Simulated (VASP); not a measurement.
# Cr (Im-3m) in VASP: notebook

Runs on Cr. Level: r2SCAN. Tasks: single point.

Program: VASP 6.6.1. These are calculated values, not measurements. Logs are shortened: lines on timing, memory, paths and dates and some standing lists are left out, and cuts for length are marked.

## Step 1: The cell of the first run

Symmetry: Im-3m, No. 229, cubic system. The conventional cell has a = 2.858 Å, b = 2.858 Å, c = 2.858 Å, α = 90.00°, β = 90.00°, γ = 90.00°. Cr (site symmetry m-3m) has 14 Cr at 2.48 to 2.86 Å within 3.3 Å.

## Step 2: Single point, r2SCAN

Input file POSCAR:

```
Cr
1.0
   -1.4289465136      1.4289465136      1.4289465136
    1.4289465136     -1.4289465136      1.4289465136
    1.4289465136      1.4289465136     -1.4289465136
Cr
1
Direct
    0.0000000000      0.0000000000      0.0000000000
```

Input file INCAR.step1:

```
SYSTEM = Cr
ALGO     = Normal         ! electronic algorithm
EDIFF    = 1E-5           ! SCF threshold, eV
ENCUT    = 550            ! plane-wave cutoff, eV
GGA      = PE             ! functional
GGA_COMPAT= .False.      
ISMEAR   = -1             ! smearing method
LASPH    = .True.         ! aspherical terms in the spheres
LCHARG   = .False.        ! write CHGCAR
LREAL    = .False.        ! projectors in reciprocal space
LWAVE    = .True.         ! write WAVECAR
NBANDS   = 12             ! bands
NELM     = 120            ! most SCF steps
PREC     = Accurate       ! precision mode
SIGMA    = 0.1            ! smearing width, eV
```

Input file INCAR.step2:

```
SYSTEM = Cr
ALGO     = Normal         ! electronic algorithm
EDIFF    = 1E-6           ! SCF threshold, eV
ENCUT    = 550            ! plane-wave cutoff, eV
GGA_COMPAT= .False.      
ISIF     = 2              ! what is computed and relaxed
ISMEAR   = -1             ! smearing method
ISTART   = 1            
LASPH    = .True.         ! aspherical terms in the spheres
LCHARG   = .False.        ! write CHGCAR
LMIXTAU  = .True.       
LREAL    = .False.        ! projectors in reciprocal space
LWAVE    = .False.        ! write WAVECAR
METAGGA  = R2SCAN         ! meta-GGA
NBANDS   = 12             ! bands
NELM     = 120            ! most SCF steps
PREC     = Accurate       ! precision mode
SIGMA    = 0.1            ! smearing width, eV
```

Input file KPOINTS:

```
k-points
0
Gamma
  17 17 17
  0 0 0
```

Potentials or basis: VASP PAW PBE potentials, release 64 (Cr_pv).

Command:

```console
> cat potpaw_PBE.64/Cr_pv/POTCAR > POTCAR
> cp INCAR.step1 INCAR
> mpirun -np 1 vasp_std > vasp.out
> cp INCAR.step2 INCAR
> mpirun -np 1 vasp_std > vasp.out
```

OUTCAR:

```text
SYSTEM = Cr
   EDIFF = 1E-6
   ENCUT = 550
   ISIF = 2
   ISMEAR = -1
   ISTART = 1
   LASPH = .True.
   LREAL = .False.
   METAGGA = R2SCAN
   NELM = 120
   PREC = Accurate

 ion  position               nearest neighbor table
   1  0.000  0.000  0.000-

  LATTYP: Found a body centered cubic cell.
 ALAT       =     2.8578930272

  Lattice vectors:

 A1 = (  -1.4289465136,   1.4289465136,   1.4289465136)
 A2 = (   1.4289465136,  -1.4289465136,   1.4289465136)
 A3 = (   1.4289465136,   1.4289465136,  -1.4289465136)

Analysis of symmetry for initial positions (statically):
=====================================================================
 Subroutine PRICEL returns:
 Original cell was already a primitive cell.

 Routine SETGRP: Setting up the symmetry group for a
 body centered cubic supercell.

 Subroutine GETGRP returns: Found 48 space group operations
 (whereof 48 operations were pure point group operations)
 out of a pool of 48 trial point group operations.

The static configuration has the point symmetry O_h .

Analysis of symmetry for dynamics (positions and initial velocities):
=====================================================================
 Subroutine PRICEL returns:
 Original cell was already a primitive cell.

 Routine SETGRP: Setting up the symmetry group for a
 body centered cubic supercell.

 Subroutine GETGRP returns: Found 48 space group operations
 (whereof 48 operations were pure point group operations)
 out of a pool of 48 trial point group operations.

The dynamic configuration has the point symmetry O_h .

 Subroutine INISYM returns: Found 48 space group operations
 (whereof 48 operations are pure point group operations),
 and found     1 'primitive' translations

----------------------------------------------------------------------------------------

                                     Primitive cell

  volume of cell :      11.6710

  direct lattice vectors                    reciprocal lattice vectors
    -1.428946514  1.428946514  1.428946514     0.000000000  0.349908128  0.349908128
     1.428946514 -1.428946514  1.428946514     0.349908128  0.000000000  0.349908128
     1.428946514  1.428946514 -1.428946514     0.349908128  0.349908128  0.000000000

  length of vectors
     2.475007963  2.475007963  2.475007963     0.494844821  0.494844821  0.494844821

  position of ions in fractional coordinates (direct lattice)
     0.000000000  0.000000000  0.000000000

  ion indices of the primitive-cell ions
   primitive index   ion index
                 1           1

----------------------------------------------------------------------------------------

 KPOINTS: k-points

Automatic generation of k-mesh.
 Grid dimensions read from file:
 generate k-points for:   17   17   17

 Generating k-lattice:

  Cartesian coordinates                     Fractional coordinates (reciprocal lattice)
     0.000000000  0.020582831  0.020582831     0.058823529  0.000000000  0.000000000
     0.020582831  0.000000000  0.020582831     0.000000000  0.058823529  0.000000000
     0.020582831  0.020582831  0.000000000     0.000000000  0.000000000  0.058823529

  Length of vectors
     0.029108519  0.029108519  0.029108519

  Shift w.r.t. Gamma in fractional coordinates (k-lattice)
     0.000000000  0.000000000  0.000000000

 Subroutine IBZKPT returns following result:
 ===========================================

 Found    165 irreducible k-points:

 Following reciprocal coordinates:
            Coordinates               Weight
  0.000000  0.000000  0.000000      1.000000
  0.058824  0.000000  0.000000     12.000000
  0.117647  0.000000  0.000000     12.000000
  0.176471  0.000000  0.000000     12.000000
  0.235294  0.000000  0.000000     12.000000
  0.294118  0.000000  0.000000     12.000000
[... 16 lines left out ...]
  0.411765  0.117647  0.000000     48.000000
  0.176471  0.176471  0.000000     24.000000
 [... further k-points ...]
   k-points           NKPTS =    165   k-points in BZ     NKDIM =    165   number of bands    NBANDS=     12
   number of dos      NEDOS =    301   number of ions     NIONS =      1
   total plane-waves  NPLWV =   8000
   dimension x,y,z NGX =    20 NGY =   20 NGZ =   20
   dimension x,y,z NGXF=    40 NGYF=   40 NGZF=   40
   ions per type =               1
   NGX,Y,Z   is equivalent  to a cutoff of  13.43, 13.43, 13.43 a.u.
   NGXF,Y,Z  is equivalent  to a cutoff of  26.87, 26.87, 26.87 a.u.
 SYSTEM =  Cr
   PREC   = accura    normal or accurate (medium, high low for compatibility)
   ISTART =      1    job   : 0-new  1-cont  2-samecut
   ICHARG =      0    charge: 1-file 2-atom 10-const
   ISPIN  =      1    spin polarized calculation?
   LNONCOLLINEAR =      F non collinear calculations
   LSORBIT =      F    spin-orbit coupling
   LASPH  =      T    aspherical Exc in radial PAW
   ENCUT  =  550.0 eV  40.42 Ry    6.36 a.u.   4.73  4.73  4.73*2*pi/ulx,y,z
   NELM   =    120;   NELMIN=  2; NELMDL=  0     # of ELM steps
   EDIFF  = 0.1E-05   stopping-criterion for ELM
   LREAL  =      F    real-space projection
   EDIFFG = 0.1E-04   stopping-criterion for IOM
   NSW    =      0    number of steps for IOM
   IBRION =     -1    ionic relax: 0-MD 1-quasi-New 2-CG
   NFREE  =      0    steps in history (QN), initial steepest desc. (CG)
   ISIF   =      2    stress and relaxation
   ISYM   =      2    0-nonsym 1-usesym 2-fastsym
   POTIM  = 0.5000    time-step for ionic-motion
   TEBEG  =    0.0;   TEEND  =   0.0 temperature during run
   PSTRESS=    0.0 pullay stress
   NELECT =      12.0000    total number of electrons
   NUPDOWN=      -1.0000    fix difference up-down
   EMIN   =  10.00;   EMAX   =-10.00  energy-range for DOS
   EFERMI =   0.00;   METHOD = LEGACY
   ISMEAR =    -1;   SIGMA  =   0.10  broadening in eV -4-tet -1-fermi 0-gaus
   EFERMI_NEDOS =   21; number of points for ismear=-14 and -15
   IALGO  =     38    algorithm
   IMIX   =      4    mixing-type and parameters
     AMIX     =   0.40;   BMIX     =  1.00
     AMIX_MAG =   1.60;   BMIX_MAG =  1.00
  volume/ion in A,a.u.               =      11.67        78.76
  Fermi-wavevector in a.u.,A,eV,Ry     =   1.652339  3.122469 37.146976  2.730226
  Thomas-Fermi vector in A             =   2.740965
   LORBIT       =      0    0 simple, 1 ext, 2 COOP (PROOUT), +10 PAW based schemes
   METAGGA = R2SCAN    functional components
   LHFCALC =     F    Hartree Fock is set to
   AEXX    =    0.0000 exact exchange contribution
   IVDW    =     0    specifies the selected vdW correction
   LEPSILON=     F    determine dielectric tensor
   LRPA    =     F    only Hartree local field effects (RPA)
 non-spin polarized calculation
  energy-cutoff  :      550.00
  volume of cell :       11.67
 maximum number of plane-waves:       370
   NGX =  9   NGY =  9   NGZ =  9

 number of electron      11.9999993 magnetization

 Free energy of the ion-electron system (eV)
  ---------------------------------------------------
  ext. energy  EPLUGINS =         0.00000000
  ---------------------------------------------------
  free energy    TOTEN  =       -14.81001370 eV

  energy without entropy =      -14.78893312  energy(sigma->0) =      -14.79947341

 E-fermi :  10.7831     XC(G=0): -14.9168

 val. band max:       10.7525521904   @ k =  -0.2941   0.2941   0.2941
 cond. band min:      10.7904552894   @ k =  -0.2353   0.2941   0.1176
 fundamental gap:      0.0379030990
 Fermi energy:        10.7831443236

 k-point     1 :       0.0000    0.0000    0.0000
  band No.  band energies     occupation
      1     -33.5805      2.00000
      2     -33.5805      2.00000
      3     -33.5805      2.00000
      4       2.3848      2.00000
      5       9.8203      1.99987
      6       9.8203      1.99987
      7       9.8203      1.99987
      8      12.1657      0.00000
      9      12.1657      0.00000
     10      13.9263      0.00000
     11      33.7899      0.00000
     12      33.7899      0.00000

 k-point     2 :       0.0588    0.0000    0.0000
  band No.  band energies     occupation
      1     -33.6133      2.00000
      2     -33.5905      2.00000
      3     -33.5807      2.00000
      4       2.5424      2.00000
      5       9.7592      1.99993
      6       9.8095      1.99988
      7       9.9251      1.99962
      8      12.0959      0.00000
      9      12.1694      0.00000
     10      13.9260      0.00000
     11      33.3976      0.00000
     12      33.7414      0.00000

 k-point     3 :       0.1176    0.0000    0.0000
  band No.  band energies     occupation
      1     -33.7067      2.00000
      2     -33.6190      2.00000
      3     -33.5813      2.00000
      4       3.0010      2.00000
      5       9.5873      1.99999
      6       9.7605      1.99993
      7      10.2319      1.99196
      8      11.9342      0.00002
      9      12.1829      0.00000
     10      13.9250      0.00000
     11      32.3032      0.00000
     12      33.4706      0.00000
[... 286 lines left out ...]
 k-point    23 :       0.4118    0.1176    0.0000
  band No.  band energies     occupation
      1     -34.4603      2.00000
      2     -33.9079      2.00000
      3     -33.6297      2.00000
      4       6.5145      2.00000
      5       8.2820      2.00000
      6      10.4072      1.95445
      7      12.0116      0.00001
      8      12.7487      0.00000
      9      13.8548      0.00000
     10      14.8113      0.00000
     11      21.1194      0.00000
     12      27.4244      0.00000

 k-point    24 :       0.1765    0.1765    0.0000
  band No.  band energies     occupation
      1     -34.1719      2.00000
      2     -33.7720      2.00000
      3     -33.6402      2.00000
      4       5.7810      2.00000
      5       8.8275      2.00000
      6       8.9782      2.00000
      7      11.5865      0.00065
      8      12.3681      0.00000
      9      12.6914      0.00000
     10      13.9255      0.00000
     11      27.4201      0.00000
     12      28.4521      0.00000

 [... further k-points ...]

------------------------ aborting loop because EDIFF is reached ----------------------------------------

  FORCE on cell =-STRESS in cart. coord.  units (eV):
  Direction    XX          YY          ZZ          XY          YZ          ZX
  --------------------------------------------------------------------------------------
  -------------------------------------------------------------------------------------
  Total       -0.5326665     -0.5326665     -0.5326665     -0.0000000     -0.0000000     -0.0000000
  in kB      -73.1236772    -73.1236772    -73.1236772     -0.0000000     -0.0000000     -0.0000000
  external PRESSURE =     -73.1236772 kB  Pullay stress =       0.0000000 kB

 VOLUME and BASIS-vectors are now :
 -----------------------------------------------------------------------------
  energy-cutoff  :      550.00
  volume of cell :       11.67
      direct lattice vectors                 reciprocal lattice vectors
    -1.428946514  1.428946514  1.428946514     0.000000000  0.349908128  0.349908128
     1.428946514 -1.428946514  1.428946514     0.349908128  0.000000000  0.349908128
     1.428946514  1.428946514 -1.428946514     0.349908128  0.349908128  0.000000000

 POSITION                                       TOTAL-FORCE (eV/Angst)
 -----------------------------------------------------------------------------------
      0.00000      0.00000      0.00000        -0.000000     -0.000000     -0.000000
 -----------------------------------------------------------------------------------
    total drift:                                0.000000     -0.000000      0.000000

  FREE ENERGIE OF THE ION-ELECTRON SYSTEM (eV)
  ---------------------------------------------------
  free  energy   TOTEN  =       -14.8100137017 eV

  energy  without entropy=      -14.7889331182  energy(sigma->0) =      -14.79947341
```

Wall time 2.5 min (1 thread of Intel Xeon 8259CL, shared host); peak memory 0.15 GiB.

What came out:

```yaml
Free_energy: -14.8100 eV
Pressure: -7.3 GPa
Band_gap_on_the_k_mesh: zero (band 6 reaches 13.12 eV, above the bottom of band 7 at 9.82 eV)
```

Levels at points of the mesh, in eV from the Fermi level:
| k point | band 4 | band 5 | band 6 | band 7 | band 8 | band 9 |
| --- | --- | --- | --- | --- | --- | --- |
| (0.00, 0.00, 0.00) | -8.40 | -0.96 | -0.96 | -0.96 | 1.38 | 1.38 |

Caveat: the PAW data sets were made with another functional, which shifts forces and pressure a little; the run has no spin polarisation. Spin polarisation is off, so any magnetic state and its effect on volume and gap are missing.

## Step 3: Single point, r2SCAN

This run uses another cell than the first one, of 12.02 Å³/atom, 1.030 times its volume.

Input file POSCAR:

```
Cr
1.0
   -1.4429566865      1.4429566865      1.4429566865
    1.4429566865     -1.4429566865      1.4429566865
    1.4429566865      1.4429566865     -1.4429566865
Cr
1
Direct
    0.0000000000      0.0000000000      0.0000000000
```

Input file INCAR.step1:

```
SYSTEM = Cr
PREC = Accurate
ENCUT = 550
ISMEAR = -1
SIGMA = 0.1
LREAL = .FALSE.
LASPH = .TRUE.
NELM = 120
NBANDS = 12
GGA = PE
ALGO = Normal
EDIFF = 1E-5
LWAVE = .TRUE.
LCHARG = .FALSE.
GGA_COMPAT = .FALSE.
```

Input file INCAR.step2:

```
SYSTEM = Cr
PREC = Accurate
ENCUT = 550
EDIFF = 1E-6
ISMEAR = -1
SIGMA = 0.1
LREAL = .FALSE.
LASPH = .TRUE.
NELM = 120
ALGO = Normal
ISIF = 2
LWAVE = .FALSE.
LCHARG = .FALSE.
METAGGA = R2SCAN
LMIXTAU = .TRUE.
NBANDS = 12
ISTART = 1
GGA_COMPAT = .FALSE.
```

Input file KPOINTS:

```
regular mesh
0
G
  17 17 17
  0 0 0
```

Potentials or basis: VASP PAW PBE potentials, release 64 (Cr_pv).

Command:

```console
> cat potpaw_PBE.64/Cr_pv/POTCAR > POTCAR
> cp INCAR.step1 INCAR
> mpirun -np 1 vasp_std > vasp.out
> cp INCAR.step2 INCAR
> mpirun -np 1 vasp_std > vasp.out
```

OUTCAR:

```text
SYSTEM = Cr
   PREC = Accurate
   ENCUT = 550
   EDIFF = 1E-6
   ISMEAR = -1
   LREAL = .FALSE.
   LASPH = .TRUE.
   NELM = 120
   ISIF = 2
   METAGGA = R2SCAN
   ISTART = 1

 ion  position               nearest neighbor table
   1  0.000  0.000  0.000-

  LATTYP: Found a body centered cubic cell.
 ALAT       =     2.8859133730

  Lattice vectors:

 A1 = (  -1.4429566865,   1.4429566865,   1.4429566865)
 A2 = (   1.4429566865,  -1.4429566865,   1.4429566865)
[... 537 lines left out ...]
     11      26.6591      0.00000
     12      27.6707      0.00000

 [... further k-points ...]

------------------------ aborting loop because EDIFF is reached ----------------------------------------

  FORCE on cell =-STRESS in cart. coord.  units (eV):
  Direction    XX          YY          ZZ          XY          YZ          ZX
  --------------------------------------------------------------------------------------
  -------------------------------------------------------------------------------------
  Total       -1.0558759     -1.0558759     -1.0558759     -0.0000000      0.0000000      0.0000000
  in kB     -140.7678824   -140.7678824   -140.7678824     -0.0000000      0.0000000      0.0000000
  external PRESSURE =    -140.7678824 kB  Pullay stress =       0.0000000 kB

 VOLUME and BASIS-vectors are now :
 -----------------------------------------------------------------------------
  energy-cutoff  :      550.00
  volume of cell :       12.02
      direct lattice vectors                 reciprocal lattice vectors
    -1.442956687  1.442956687  1.442956687     0.000000000  0.346510747  0.346510747
     1.442956687 -1.442956687  1.442956687     0.346510747  0.000000000  0.346510747
     1.442956687  1.442956687 -1.442956687     0.346510747  0.346510747  0.000000000

 POSITION                                       TOTAL-FORCE (eV/Angst)
 -----------------------------------------------------------------------------------
      0.00000      0.00000      0.00000         0.000000     -0.000000      0.000000
 -----------------------------------------------------------------------------------
    total drift:                                0.000000     -0.000000     -0.000000

  FREE ENERGIE OF THE ION-ELECTRON SYSTEM (eV)
  ---------------------------------------------------
  free  energy   TOTEN  =       -14.7867432494 eV

  energy  without entropy=      -14.7649747928  energy(sigma->0) =      -14.77585902
```

OUTCAR.step1:

```text
SYSTEM = Cr
   PREC = Accurate
   ENCUT = 550
   ISMEAR = -1
   LREAL = .FALSE.
   LASPH = .TRUE.
[... 576 lines left out ...]
 -----------------------------------------------------------------------------------
      0.00000      0.00000      0.00000        -0.000000      0.000000      0.000000
 -----------------------------------------------------------------------------------
    total drift:                                0.000000     -0.000000     -0.000000

  FREE ENERGIE OF THE ION-ELECTRON SYSTEM (eV)
  ---------------------------------------------------
  free  energy   TOTEN  =        -9.5138953143 eV

  energy  without entropy=       -9.4899280304  energy(sigma->0) =       -9.50191167
```

Wall time 2.1 min (1 thread of Intel Xeon 8259CL, shared host); peak memory 0.15 GiB.

Results:

```yaml
Free_energy: -14.7867 eV
Pressure: -14.1 GPa
Band_gap_on_the_k_mesh: zero (band 6 reaches 12.61 eV, above the bottom of band 7 at 9.44 eV)
```

Caveat: the PAW data sets were made with another functional, which shifts forces and pressure a little; the run has no spin polarisation. Spin polarisation is off, so any magnetic state and its effect on volume and gap are missing.
